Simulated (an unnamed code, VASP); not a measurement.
SrSi4: VASP beside the unnamed code

INCAR

```
  ALGO = Normal
  EDIFF = 1E-6
  EDIFFG = -0.01
  ENCUT = 600
  GGA = PE
  IBRION = 2
  ISIF = 3
  ISMEAR = 0
  LASPH = T
  LCHARG = F
  LREAL = F
  LWAVE = F
  NELM = 60
  NSW = 100
  PREC = Accurate
  SIGMA = 0.1
```

Contents of KPOINTS:

```
k-points
0
Gamma
  8 8 10
```

POSCAR

```
SrSi4
1.0
    2.3971579622     -5.7197842556      0.0000000000
    2.3971579622      5.7197842556      0.0000000000
    0.0000000000      0.0000000000      3.9698590528
Sr Si
1 4
Direct
    0.5000000000      0.5000000000      0.0000000000
    0.1009543977      0.8990456023      0.5000000000
    0.8990456023      0.1009543977      0.5000000000
    0.2161154460      0.7838845540      0.0000000000
    0.7838845540      0.2161154460      0.0000000000
```

Input for the unnamed code:

```yaml
crystal:
  lattice:
    - [2.3971579622, -5.7197842556, 0.0]
    - [2.3971579622, 5.7197842556, 0.0]
    - [0.0, 0.0, 3.9698590528]
  atoms:
    - { symbol: Sr, position: [0.5, 0.5, 0.0] }
    - { symbol: Si, position: [0.1009543977, 0.8990456023, 0.5] }
    - { symbol: Si, position: [0.8990456023, 0.1009543977, 0.5] }
    - { symbol: Si, position: [0.216115446, 0.783884554, 0.0] }
    - { symbol: Si, position: [0.783884554, 0.216115446, 0.0] }
basis:
  ecutwfc: 420
kpoints:
  mp_grid: { grid: [8, 8, 10] }
hamiltonian:
  xc: pbe
scf:
  occupations: { method: gaussian, width: 0.1 }
output:
  forces: true
  stress: true
  eigenvalues: true
relax:
  adjacent_minimum: "off"
  f_tol: 0.01
  max_steps: 80
  cell: { stress_tol: 0.05 }
```

Alike in both runs: task relaxation of cell and atoms; functional PBE; k mesh 8 × 8 × 10; occupations gaussian, width 0.1 eV; no spin polarisation.

|  | VASP | unnamed code |
| --- | --- | --- |
| version | VASP 6.6.1 | unnamed code |
| potentials or method | VASP PAW PBE potentials, release 64 (Sr_sv, Si) | scalar-relativistic, plane waves, PAW |
| plane-wave cutoff (eV) | 600 | 420 |
| valence electrons in the cell | 26 | 26 |

VASP gave:

| Property | Result |
| --- | --- |
| gap on the k mesh at the Fermi level, each at its own relaxed structure (eV) | none |
| relaxed volume (Å³/atom) | 21.86 |
| relaxed length of the cell vector where the two differ most in proportion (Å) | 6.244 |

Problem. Estimate the unnamed code's values.

Solution. gap on the k mesh at the Fermi level, each at its own relaxed structure (eV): none; relaxed volume (Å³/atom): 21.85; relaxed length of the cell vector where the two differ most in proportion (Å): 6.242.

A gap of «none» marks a metal or a gap that the smearing closes.

How long it took:

- unnamed code: 118 s of wall time on 1 thread of an Intel Xeon Platinum 8259CL (Skylake/Cascade Lake), started by `dft run input.yaml --threads 1 --pin off --max-ram 2560MiB --backend cpu --events-out ev --progress --plain --runs-dir out`.

Each run was timed once on a shared host, so it is rough. The unnamed code's time covers its whole relaxation, of 5 steps. The unnamed code was a development build. These times show the scale of the cost.
